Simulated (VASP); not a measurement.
# Au (P-1) in VASP: single point with r2SCAN

Aim: the single point of Au with r2SCAN.

All numbers are computed with VASP 6.6.1; they aren't measurements. Logs are shortened: lines on timing, memory, paths and dates and some standing lists are left out, and cuts for length are marked.

## (1) The cell of the first run

The typed cell holds 2 atoms: a = 2.900 Å, b = 2.900 Å, c = 4.880 Å, α = 90.00°, β = 90.00°, γ = 120.00°.

## (2) Single point, r2SCAN (atom 1 (Au) moved by (+0.100, -0.200) A along [1 1 0] and z)

POSCAR

```
Au
1.0
    2.8999984104      0.0000000000      0.0000000000
   -1.4499992052      2.5114722944      0.0000000000
    0.0000000000      0.0000000000      4.8800000000
Au
2
Direct
    0.3717938741      0.6948217366      0.7090163934
    0.6666666667      0.3333333333      0.2500000000
```

INCAR.step1

```
SYSTEM = Au
PREC     = Accurate       ! precision mode
ENCUT    = 550            ! plane-wave cutoff, eV
ISMEAR   = 0              ! smearing method
SIGMA    = 0.15           ! smearing width, eV
LREAL    = .False.        ! projectors in reciprocal space
LASPH    = .True.         ! aspherical terms in the spheres
NELM     = 120            ! most SCF steps
NBANDS   = 18             ! bands
GGA      = PE             ! functional
ALGO     = Normal         ! electronic algorithm
EDIFF    = 1E-5           ! SCF threshold, eV
LWAVE    = .True.         ! write WAVECAR
LCHARG   = .False.        ! write CHGCAR
GGA_COMPAT= .False.      
KPAR     = 4
```

INCAR.step2

```
SYSTEM = Au
PREC     = Accurate       ! precision mode
ENCUT    = 550            ! plane-wave cutoff, eV
EDIFF    = 1E-6           ! SCF threshold, eV
ISMEAR   = 0              ! smearing method
SIGMA    = 0.15           ! smearing width, eV
LREAL    = .False.        ! projectors in reciprocal space
LASPH    = .True.         ! aspherical terms in the spheres
NELM     = 120            ! most SCF steps
ALGO     = Normal         ! electronic algorithm
ISIF     = 2              ! what is computed and relaxed
LWAVE    = .False.        ! write WAVECAR
LCHARG   = .True.         ! write CHGCAR
METAGGA  = R2SCAN         ! meta-GGA
LMIXTAU  = .True.       
LVHAR    = .True.       
NBANDS   = 18             ! bands
ISTART   = 1            
GGA_COMPAT= .False.      
KPAR     = 4
```

KPOINTS

```
Automatic mesh
0
Gamma
  18 18 10
  0 0 0
```

Potentials or basis: VASP PAW PBE potentials, release 64 (Au).

The run is started by

```console
$ cat potpaw_PBE.64/Au/POTCAR > POTCAR
$ cp INCAR.step1 INCAR
$ mpirun -np 4 vasp_std > vasp.out
$ cp INCAR.step2 INCAR
$ mpirun -np 4 vasp_std > vasp.out
```

OUTCAR:

```text
SYSTEM = Au
   PREC = Accurate
   ENCUT = 550
   EDIFF = 1E-6
   ISMEAR = 0
   LREAL = .False.
   LASPH = .True.
   NELM = 120
   ISIF = 2
   METAGGA = R2SCAN
   ISTART = 1

 ion  position               nearest neighbor table
   1  0.372  0.695  0.709-   2 2.76   2 2.78   2 2.86   2 3.09   2 3.11   2 3.18
   2  0.667  0.333  0.250-   1 2.76   1 2.78   1 2.86   1 3.09   1 3.11   1 3.18

  LATTYP: Found a hexagonal cell.
 ALAT       =     2.8999984104
 C/A-ratio  =     1.6827595431

  Lattice vectors:

 A1 = (   2.8999984104,   0.0000000000,   0.0000000000)
 A2 = (  -1.4499992052,   2.5114722944,   0.0000000000)
 A3 = (   0.0000000000,   0.0000000000,   4.8800000000)

Analysis of symmetry for initial positions (statically):
=====================================================================
 Subroutine PRICEL returns:
 Original cell was already a primitive cell.

 Routine SETGRP: Setting up the symmetry group for a
 hexagonal supercell.

 Subroutine GETGRP returns: Found  2 space group operations
 (whereof  1 operations were pure point group operations)
 out of a pool of 24 trial point group operations.

The static configuration has the point symmetry C_1 .
 The point group associated with its full space group is S_2 .

Analysis of symmetry for dynamics (positions and initial velocities):
=====================================================================
 Subroutine PRICEL returns:
 Original cell was already a primitive cell.

 Routine SETGRP: Setting up the symmetry group for a
 hexagonal supercell.

 Subroutine GETGRP returns: Found  2 space group operations
 (whereof  1 operations were pure point group operations)
 out of a pool of 24 trial point group operations.

The dynamic configuration has the point symmetry C_1 .
 The point group associated with its full space group is S_2 .

 Subroutine INISYM returns: Found  2 space group operations
 (whereof  1 operations are pure point group operations),
 and found     1 'primitive' translations

----------------------------------------------------------------------------------------

                                     Primitive cell

  volume of cell :      35.5423

  direct lattice vectors                    reciprocal lattice vectors
     2.899998410  0.000000000  0.000000000     0.344827775  0.199086409  0.000000000
    -1.449999205  2.511472294  0.000000000     0.000000000  0.398172818  0.000000000
     0.000000000  0.000000000  4.880000000     0.000000000  0.000000000  0.204918033

  length of vectors
[... 81 lines left out ...]
   NELM   =    120;   NELMIN=  2; NELMDL=  0     # of ELM steps
   EDIFF  = 0.1E-05   stopping-criterion for ELM
   LREAL  =      F    real-space projection
   EDIFFG = 0.1E-04   stopping-criterion for IOM
   NSW    =      0    number of steps for IOM
   IBRION =     -1    ionic relax: 0-MD 1-quasi-New 2-CG
   NFREE  =      0    steps in history (QN), initial steepest desc. (CG)
   ISIF   =      2    stress and relaxation
   ISYM   =      2    0-nonsym 1-usesym 2-fastsym
   POTIM  = 0.5000    time-step for ionic-motion
   TEBEG  =    0.0;   TEEND  =   0.0 temperature during run
   PSTRESS=    0.0 pullay stress
   NELECT =      22.0000    total number of electrons
   NUPDOWN=      -1.0000    fix difference up-down
   EMIN   =  10.00;   EMAX   =-10.00  energy-range for DOS
   EFERMI =   0.00;   METHOD = LEGACY
   ISMEAR =     0;   SIGMA  =   0.15  broadening in eV -4-tet -1-fermi 0-gaus
   EFERMI_NEDOS =   21; number of points for ismear=-14 and -15
   IALGO  =     38    algorithm
   IMIX   =      4    mixing-type and parameters
     AMIX     =   0.40;   BMIX     =  1.00
     AMIX_MAG =   1.60;   BMIX_MAG =  1.00
  volume/ion in A,a.u.               =      17.77       119.93
  Fermi-wavevector in a.u.,A,eV,Ry     =   1.395191  2.636529 26.484537  1.946559
  Thomas-Fermi vector in A             =   2.518667
   LORBIT       =      0    0 simple, 1 ext, 2 COOP (PROOUT), +10 PAW based schemes
   METAGGA = R2SCAN    functional components
   LHFCALC =     F    Hartree Fock is set to
   AEXX    =    0.0000 exact exchange contribution
   IVDW    =     0    specifies the selected vdW correction
   LEPSILON=     F    determine dielectric tensor
   LRPA    =     F    only Hartree local field effects (RPA)
 non-spin polarized calculation
 Gauss-broadening in eV      SIGMA  =   0.15
  energy-cutoff  :      550.00
  volume of cell :       35.54
 maximum number of plane-waves:      1065
 NGX is ok and might be reduce to    24

 number of electron      22.0000001 magnetization

 Free energy of the ion-electron system (eV)
  ---------------------------------------------------
  ext. energy  EPLUGINS =         0.00000000
  ---------------------------------------------------
  free energy    TOTEN  =      -101.04192399 eV

  energy without entropy =     -101.03335084  energy(sigma->0) =     -101.03763741

 E-fermi :   8.6662     XC(G=0): -13.3061

 val. band max:        8.6662242050   @ k =   0.1111  -0.3333   0.3000
 cond. band min:       8.6670657340   @ k =   0.5000  -0.0556  -0.2000
 fundamental gap:      0.0008415289
 Fermi energy:         8.6662243072

 k-point     1 :       0.0000    0.0000    0.0000
  band No.  band energies     occupation
      1      -1.0509      2.00000
      2       1.2727      2.00000
      3       3.7521      2.00000
      4       3.9209      2.00000
      5       3.9755      2.00000
      6       4.1745      2.00000
[... 481 lines left out ...]
      5       4.1131      2.00000
      6       4.5452      2.00000
[... 10 lines left out ...]
     17      20.8980      0.00000
     18      24.4681      0.00000

 [... further k-points ...]

------------------------ aborting loop because EDIFF is reached ----------------------------------------

  FORCE on cell =-STRESS in cart. coord.  units (eV):
  Direction    XX          YY          ZZ          XY          YZ          ZX
  --------------------------------------------------------------------------------------
  -------------------------------------------------------------------------------------
  Total        0.2381218      0.3783182      0.8564936     -0.0670469     -0.1468330     -0.1173166
  in kB       10.7340533     17.0538269     38.6090155     -3.0223420     -6.6189396     -5.2883965
  external PRESSURE =      22.1322986 kB  Pullay stress =       0.0000000 kB

 VOLUME and BASIS-vectors are now :
 -----------------------------------------------------------------------------
  energy-cutoff  :      550.00
  volume of cell :       35.54
      direct lattice vectors                 reciprocal lattice vectors
     2.899998410  0.000000000  0.000000000     0.344827775  0.199086409  0.000000000
    -1.449999205  2.511472294  0.000000000     0.000000000  0.398172818  0.000000000
     0.000000000  0.000000000  4.880000000     0.000000000  0.000000000  0.204918033

 POSITION                                       TOTAL-FORCE (eV/Angst)
 -----------------------------------------------------------------------------------
      0.07071      1.74503      3.46000        -0.039288     -0.057872      1.366959
      1.45000      0.83716      1.22000         0.039288      0.057872     -1.366959
 -----------------------------------------------------------------------------------
    total drift:                               -0.000002      0.000001     -0.000004

  FREE ENERGIE OF THE ION-ELECTRON SYSTEM (eV)
  ---------------------------------------------------
  free  energy   TOTEN  =      -101.0419239877 eV

  energy  without entropy=     -101.0333508369  energy(sigma->0) =     -101.03763741
```

OUTCAR.step1:

```text
SYSTEM = Au
   PREC = Accurate
   ENCUT = 550
   ISMEAR = 0
   LREAL = .False.
   LASPH = .True.
[... 729 lines left out ...]
      0.07071      1.74503      3.46000        -0.042746     -0.062018      1.439718
      1.45000      0.83716      1.22000         0.042746      0.062018     -1.439718
 -----------------------------------------------------------------------------------
    total drift:                               -0.000002      0.000001     -0.000004

  FREE ENERGIE OF THE ION-ELECTRON SYSTEM (eV)
  ---------------------------------------------------
  free  energy   TOTEN  =        -6.2850233093 eV

  energy  without entropy=       -6.2752245458  energy(sigma->0) =       -6.28012393
```

Run time: 4.7 min. Hardware: 4 MPI ranks of Intel Xeon 6975P-C (Granite Rapids), shared host; peak memory 0.93 GiB.

Results:

```
Free energy            : -101.0419 eV
Pressure               : 2.2 GPa
Largest force          : 1.369 eV/Å
Band gap on the k mesh : zero (bands 11 and 12 overlap by 6.67 eV)
```

Forces on the atoms (eV/Å):
```
Au  -0.039 -0.058  1.367
Au   0.039  0.058 -1.367
```

Caveat: the cell differs from its parent crystal (atom 1 (Au) moved by (+0.100, -0.200) A along [1 1 0] and z); the PAW data sets were made with another functional, which shifts forces and pressure a little; spin-orbit coupling is left out, which moves the levels of the heavy elements.
